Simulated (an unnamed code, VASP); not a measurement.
**Two plane-wave programs on C**

Contents of INCAR:

```
PREC = Accurate
ENCUT = 520
EDIFF = 1E-6
ISMEAR = 0
SIGMA = 0.1
LREAL = False
LASPH = True
NELM = 80
ALGO = Normal
ISIF = 2
LWAVE = False
LCHARG = False
LDIPOL = True
IDIPOL = 3
DIPOL = 0.5 0.5 0.345
GGA = PE
IVDW = 12
NBANDS = 16
```

The input KPOINTS:

```
regular mesh
0
Gamma
  15 15 1
```

File POSCAR:

```
C
1.0
    2.4657189589      0.0000000000      0.0000000000
   -1.2328594795      2.1353752570      0.0000000000
    0.0000000000      0.0000000000     17.5000000000
C
4
Direct
    0.3333333333      0.6666666667      0.2571428571
    0.6666666667      0.3333333333      0.2571428571
    0.6666666667      1.3333333333      0.4320000000
    1.0000000000      1.0000000000      0.4320000000
```

Input for the unnamed code:

```yaml
crystal:
  lattice:
    - [2.4657189589, 0.0, 0.0]
    - [-1.2328594795, 2.135375257, 0.0]
    - [0.0, 0.0, 17.5]
  atoms:
    - { symbol: C, position: [0.3333333333, 0.6666666667, 0.2571428571] }
    - { symbol: C, position: [0.6666666667, 0.3333333333, 0.2571428571] }
    - { symbol: C, position: [0.6666666667, 1.3333333333, 0.432] }
    - { symbol: C, position: [1.0, 1.0, 0.432] }
basis:
  ecutwfc: 420
kpoints:
  mp_grid: { grid: [15, 15, 1] }
hamiltonian:
  xc: pbe
  dispersion: d3bj
scf:
  occupations: { method: gaussian, width: 0.1 }
output:
  forces: true
  eigenvalues: true
efield:
  axis: 3
  dipole_correction: true
  ramp_width: 0.04
```

Alike in both runs: task single point; functional PBE; dispersion D3(BJ); k mesh 15 × 15 × 1; occupations gaussian, width 0.1 eV; no spin polarisation.

|  | VASP | unnamed code |
| --- | --- | --- |
| version | VASP 6.6.1 | unnamed code |
| potentials or method | VASP PAW PBE potentials, release 64 (C) | scalar-relativistic, plane waves, PAW |
| plane-wave cutoff (eV) | 520 | 420 |
| valence electrons in the cell | 16 | 16 |

```tsv
	VASP	unnamed code	unnamed code less VASP
gap on the k mesh at the Fermi level (eV)	none	none	-
rms of the force components (eV/Å)	0.060	0.060	-0.0004
```

Atom by atom the forces differ by 0.000 eV/Å (rms over components). A gap of «none» marks a metal or a gap that the smearing closes.

Run times:

|  | unnamed code | VASP |
| --- | --- | --- |
| wall time | 1.9 s | not given |
| run on | 4 threads | 1 core |
| processor | Arm Neoverse N1 | Intel Xeon 6975P-C (Granite Rapids) |
| launch command | `dft run input.yaml --threads 4 --pin off --max-ram 12288MiB --backend cpu --events-out ev --progress --plain --runs-dir out` | `mpirun -np 1 vasp_std > vasp.out` |

Each run was timed once on a host shared with other jobs, which can slow it. A time includes anything else that the run computed. The unnamed code was a development build. These times show the scale of the cost.
